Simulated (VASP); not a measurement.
Here is a VASP 6.6.1 calculation.

INCAR

```
PREC = Accurate ; ENCUT = 500
EDIFF = 1E-6 ; ISMEAR = 0
SIGMA = 0.1 ; LREAL = False
LASPH = True ; NELM = 200
ALGO = Normal ; ISIF = 2
LWAVE = False ; LCHARG = False
GGA = PE ; NBANDS = 29
GGA_COMPAT = False ; LMAXMIX = 6
```

The input KPOINTS:

```
regular mesh
0
Gamma
  4 4 4
```

The input POSCAR:

```
Er4Se
1.0
    5.5346766389      0.0000000000      0.0000000000
    0.0000000000      5.5346766389      0.0000000000
    0.0000000000      0.0000000000      5.5346766389
Er Se
4 1
Direct
    0.5000000000      0.5000000000      0.5000000000
    0.0000000000      0.5000000000      0.5000000000
    0.5000000000      0.0000000000      0.5000000000
    0.5000000000      0.5000000000      0.0000000000
    0.0000000000      0.0000000000      0.0000000000
```

Potentials or basis: VASP PAW PBE potentials, release 64 (Er_3, Se), 4f in core.

The run is started by

```bash
$ cat potpaw_PBE.64/Er_3/POTCAR potpaw_PBE.64/Se/POTCAR > POTCAR
$ mpirun -np 1 vasp_std > vasp.out
```

What does it give for the band gap on the k mesh?

Zero (bands 21 and 22 overlap by 1.83 eV).

Predict the pressure.

0.6 GPa.

Caveat: spin-orbit coupling is left out, which moves the levels of the heavy elements; the 4f electrons are frozen in the core, so they carry no moment and show no levels; the run has no spin polarisation. With open d or f shells a metallic result of PBE can be an artefact of self-interaction; +U or a hybrid may open a gap.

Run time: the PBE single point behind this (5 atoms in its input) took 24 s of wall time on one MPI rank of Intel Xeon 6975P-C (Granite Rapids). The host was shared with other jobs, which can slow a run.
